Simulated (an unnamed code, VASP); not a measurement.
**One calculation of C, two programs**

The input INCAR:

```
  PREC = Accurate
  ENCUT = 600
  EDIFF = 1E-7
  ISMEAR = 0
  SIGMA = 0.1
  LREAL = F
  LASPH = T
  NELM = 120
  ALGO = Normal
  ISIF = 3
  LWAVE = F
  LCHARG = F
  IBRION = 2
  NSW = 100
  EDIFFG = -0.05
  GGA_COMPAT = F
  NELMIN = 4
```

Contents of KPOINTS:

```
Automatic mesh
0
Gamma
  10 10 10
```

File POSCAR:

```
C
1.0
    0.0000000000      1.7800000000      1.7800000000
    1.7800000000      0.0000000000      1.7800000000
    1.7800000000      1.7800000000      0.0000000000
C
2
Direct
    0.0000000000      0.0000000000      0.0000000000
    0.2500000000      0.2500000000      0.2500000000
```

Input for the unnamed code:

```yaml
crystal:
  lattice:
    - [0.0, 1.78, 1.78]
    - [1.78, 0.0, 1.78]
    - [1.78, 1.78, 0.0]
  atoms:
    - { symbol: C, position: [0.0, 0.0, 0.0] }
    - { symbol: C, position: [0.25, 0.25, 0.25] }
basis:
  ecutwfc: 420
kpoints:
  mp_grid: { grid: [10, 10, 10] }
hamiltonian:
  xc: lda
  pseudopotentials: { kind: paw, paw: { folder: soft_1 } }
scf:
  occupations: { method: gaussian, width: 0.1 }
output:
  forces: true
  stress: true
  eigenvalues: true
relax:
  adjacent_minimum: "off"
  f_tol: 0.05
  max_steps: 80
  cell: { stress_tol: 0.5 }
```

Alike in both runs: task relaxation of cell and atoms; functional LDA; k mesh 10 × 10 × 10; occupations gaussian, width 0.1 eV; no spin polarisation.

|  | VASP | unnamed code |
| --- | --- | --- |
| version | VASP 6.6.1 | unnamed code |
| potentials or method | VASP PAW LDA potentials, release 64 (C), cutoff 600 eV | scalar-relativistic, plane waves, PAW |
| valence electrons in the cell | 8 | 8 |

|  | VASP | unnamed code | unnamed code less VASP |
| --- | --- | --- | --- |
| gap on the k mesh at the Fermi level, each at its own relaxed structure (eV) | 4.20 | 4.21 | +0.012 |
| relaxed volume (Å³/atom) | 5.52 | 5.51 | -0.011 |
| relaxed cell length with the largest relative difference (Å) | 2.499 | 2.497 | -0.0016 |

LDA's correlation is that of Perdew and Zunger in VASP and of Perdew and Wang (1992) in the unnamed code.

Time and hardware:

|  | unnamed code | VASP |
| --- | --- | --- |
| wall time | 0.95 s | not given |
| run on | 2 threads | 1 core |
| processor | AMD EPYC 7R13 (Zen 3) | Intel Xeon Platinum 8375C (Ice Lake) |
| launch command | `dft run input.yaml --threads 2 --pin off --max-ram 32768MiB --backend cpu --events-out ev --progress --plain --runs-dir out` | `mpirun -np 1 vasp_std > vasp.out` |

Each time is that of a single run on a shared host, so it is rough. The unnamed code's time covers its whole relaxation, of 4 steps. The unnamed code was a development build. These times show the scale of the cost.
